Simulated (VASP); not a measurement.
## NiGe3O4: relaxation of cell and atoms with PBE

NiGe3O4:

```
CELL_PARAMETERS angstrom
5.14249 0.00000 0.00000
0.00000 5.14249 0.00000
0.00000 0.00000 4.68794
ATOMIC_POSITIONS crystal
Ni 0.00000 0.00000 0.07292
Ge 0.50000 0.00000 0.78836
Ge 0.50000 0.50000 0.25095
Ge 0.00000 0.50000 0.78836
O 0.25248 0.74752 0.01485
O 0.74752 0.25248 0.01485
O 0.74752 0.74752 0.01485
O 0.25248 0.25248 0.01485
```

* Program: VASP 6.6.1
* Task: relaxation of cell and atoms
* Functional: PBE
* Potentials or basis: VASP PAW PBE potentials, release 64 (Ni, Ge_d, O)
* Cutoff: 600 eV
* k mesh: 6 × 6 × 8
* Occupations: gaussian, width 0.1 eV
* Spin: no spin polarisation
* Dipole correction: no
* Further INCAR settings: ALGO = Normal; EDIFF = 1e-07; IBRION = 2; EDIFFG = -0.001; NSW = 80; ISIF = 3

- Relaxed volume: 15.28 Å³/atom
- Relaxed cell: a = 5.145 Å, b = 5.145 Å, c = 4.618 Å, α = 90.00°, β = 90.00°, γ = 90.00°
- Space group after relaxing (to 0.1 Å): P4mm (No. 99)
- Energy gained by relaxing: 0.2 meV/atom
- Ionic steps: 27
- Pressure after relaxing: 0.0 GPa
- Band gap on the k mesh: zero (bands 38 and 39 overlap by 0.25 eV)

Step by step:
| step | energy change (eV) | largest force (eV/Å) | pressure (GPa) | volume (Å³) |
| --- | --- | --- | --- | --- |
| 1 | 0.0000 | 0.0547 | 0.20 | 123.97 |
| 2 | -0.0002 | 0.0255 | -0.31 | 124.33 |
| 3 | -0.0004 | 0.0189 | -0.10 | 124.18 |
| 4 | -0.0006 | 0.0140 | -0.09 | 124.05 |
| 5 | -0.0008 | 0.0245 | 0.00 | 123.68 |
| 6 | -0.0009 | 0.0343 | 0.02 | 123.51 |
| 7 | -0.0010 | 0.0288 | 0.00 | 123.44 |
| 8 | -0.0012 | 0.0166 | 0.00 | 123.25 |
| 9 | -0.0014 | 0.0255 | -0.02 | 122.86 |
| 10 | -0.0015 | 0.0238 | -0.03 | 122.72 |
| 11 | -0.0017 | 0.0216 | -0.03 | 122.31 |
| 12 | -0.0017 | 0.0210 | -0.02 | 122.14 |
| 13 | -0.0017 | 0.0212 | -0.03 | 122.19 |
| 14 | -0.0017 | 0.0144 | 0.00 | 122.19 |
| 15 | -0.0017 | 0.0116 | 0.02 | 122.19 |
| 16 | -0.0018 | 0.0083 | 0.00 | 122.22 |
| 17 | -0.0018 | 0.0049 | -0.02 | 122.24 |
| 18 | -0.0018 | 0.0020 | 0.01 | 122.24 |
| 19 | -0.0018 | 0.0014 | 0.00 | 122.24 |
| 20 | -0.0018 | 0.0014 | -0.01 | 122.24 |
| 21 | -0.0018 | 0.0024 | 0.02 | 122.22 |
| 22 | -0.0018 | 0.0012 | 0.00 | 122.23 |
| 23 | -0.0018 | 0.0015 | -0.01 | 122.23 |
| 24 | -0.0018 | 0.0019 | 0.02 | 122.22 |
| 25 | -0.0018 | 0.0012 | 0.00 | 122.23 |
| 26 | -0.0018 | 0.0014 | 0.01 | 122.23 |
| 27 | -0.0018 | 0.0009 | -0.01 | 122.24 |

Final structure:
```xyz
8
Lattice="5.1452 0.0000 0.0000 0.0000 5.1452 0.0000 0.0000 0.0000 4.6175" Properties=species:S:1:pos:R:3 pbc="T T T"
Ni    0.0000    0.0000    0.3481
Ge    2.5726    0.0000    3.6235
Ge    2.5726    2.5726    1.1770
Ge    0.0000    2.5726    3.6235
O     1.2997    3.8454    0.0695
O     3.8454    1.2997    0.0695
O     3.8454    3.8454    0.0695
O     1.2997    1.2997    0.0695
```

Levels at points of the mesh, in eV from the Fermi level:
```
           k point  band 34  band 35  band 36  band 37  band 38  band 39  band 40  band 41  band 42  band 43
(0.00, 0.00, 0.00)    -0.93    -0.88    -0.69    -0.69    -0.69     1.73     1.85     1.85     2.75     3.89
(0.50, 0.00, 0.00)    -1.58    -1.29    -0.64    -0.41     0.02     1.09     2.82     3.15     4.08     4.24
(0.50, 0.50, 0.00)    -1.99    -0.98    -0.87    -0.57    -0.57     0.35     2.54     3.62     4.01     4.01
(0.00, 0.00, 0.50)    -1.64    -1.16    -0.75    -0.75    -0.57     1.49     1.73     3.71     3.71     3.85
(0.50, 0.00, 0.50)    -1.63    -0.92    -0.59    -0.39    -0.36     1.19     2.78     3.35     3.51     3.77
(0.50, 0.50, 0.50)    -1.48    -0.87    -0.63    -0.41    -0.41    -0.23     2.77     3.83     3.83     3.96
```

Wall time 59 min on 1 thread of AMD EPYC 7R13 Processor (Zen 3), with other jobs on the host, peak memory 0.43 GiB.

Caveat: the run has no spin polarisation; semilocal functionals often make such compounds metallic where correlation or magnetic order opens a gap, which also shifts bond lengths. With open d or f shells a metallic result of PBE can be an artefact of self-interaction; +U or a hybrid may open a gap.
